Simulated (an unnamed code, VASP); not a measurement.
# Mo: VASP beside the unnamed code

```
Mo
1.0
     4.47010    0.00000    0.00000
    -2.23505    3.87122    0.00000
     0.00000    0.00000   17.82490
Mo
3
Direct
  0.16667 0.33333 0.47565
  0.50000 0.00000 0.50000
  0.83333 0.66667 0.52435
```

Alike in both runs: functional PBE; k mesh 10 × 10 × 1; occupations fermi-dirac, width 0.1 eV; no spin polarisation.

The unnamed code relaxed the structure, and its values are those at the end. VASP's run is a single point on that final structure, the one shown.

```csv
,VASP,unnamed code
version,VASP 6.6.1,unnamed code
potentials or method,"VASP PAW PBE potentials, release 64 (Mo_sv)","PAW with the unnamed code's default frozen-core files, scalar-relativistic"
plane-wave cutoff (eV),520,420
valence electrons in the cell,42,42
```

VASP gave:

| Property | Result |
| --- | --- |
| rms of the force components (eV/Å) | 0.006 |

Which values does the unnamed code return?

rms of the force components (eV/Å): 0.002.

With one functional, cell and mesh, what is left measures potentials, basis and numerics. The unnamed code's warnings: stress scf threshold loose, xc potential rough in thin density.

Cost of the runs:

- unnamed code: 30 s of wall time on 1 thread of an Intel Xeon 6975P-C (Granite Rapids), started by `dft run input.yaml --threads 1 --pin off --max-ram 3584MiB --backend cpu --events-out ev --progress --plain --runs-dir out`.

Each run was timed once on a host shared with other jobs, which can slow it. The unnamed code's time covers its whole relaxation, of 6 steps. The unnamed code was a development build.
